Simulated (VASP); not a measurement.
Set up this calculation in VASP 6.6.1, as the native input.

- Task: single point
- Functional: PBE
- Potentials or basis: VASP PAW PBE potentials, release 64 (Au_sv_GW, Cu_sv_GW, O, Li_sv)
- Cutoff: 880 eV
- k mesh: 8 × 8 × 8
- Occupations: fermi-dirac, width 0.05 eV
- Spin: no spin polarisation
- Dipole correction: no
- Further INCAR settings: ALGO = Normal; EDIFF = 1e-06; NBANDS = 34

The structure of LiCuAuO2 lies in POSCAR:

```
LiCuAuO2
1.0
    1.6371994655      0.9452375521      6.4188160000
   -1.6371994655      0.9452375521      6.4188160000
    0.0000000000     -1.8904751042      6.4188160000
Au Cu O Li
1 1 2 1
Direct
    0.9917940000      0.9917940000      0.9917940000
    0.5158030000      0.5158030000      0.5158030000
    0.1009220000      0.1009220000      0.1009220000
    0.8842220000      0.8842220000      0.8842220000
    0.7572590000      0.7572590000      0.7572590000
```

The input as run:

INCAR

```
SYSTEM = LiCuAuO2
PREC = Accurate ; ENCUT = 880
EDIFF = 1E-6 ; ISMEAR = -1
SIGMA = 0.05 ; LREAL = .False.
LASPH = .True. ; NELM = 120
ALGO = Normal ; ISIF = 2
LWAVE = .False. ; LCHARG = .False.
GGA = PE ; NBANDS = 34
GGA_COMPAT = .False.
```

KPOINTS

```
Automatic mesh
0
Gamma
  8 8 8
  0 0 0
```

Potentials or basis: VASP PAW PBE potentials, release 64 (Au_sv_GW, Cu_sv_GW, O, Li_sv).

The run is started by

```console
$ cat potpaw_PBE.64/Au_sv_GW/POTCAR potpaw_PBE.64/Cu_sv_GW/POTCAR potpaw_PBE.64/O/POTCAR potpaw_PBE.64/Li_sv/POTCAR > POTCAR
$ mpirun -np 1 vasp_std > vasp.out
```

It gave:

| Item | Value |
| --- | --- |
| Pressure | -1.4 GPa |
| Largest force | 0.293 eV/Å |
| Band gap on the k mesh | zero (an odd number of electrons rules out a gap without spin polarisation) |

Caveat: spin-orbit coupling is left out, which moves the levels of the heavy elements.

It took 29 min on 1 thread of Intel(R) Xeon(R) Platinum 8259CL CPU @ 2.50GHz (Skylake/Cascade Lake), with other jobs on the host, peak memory 0.98 GiB.
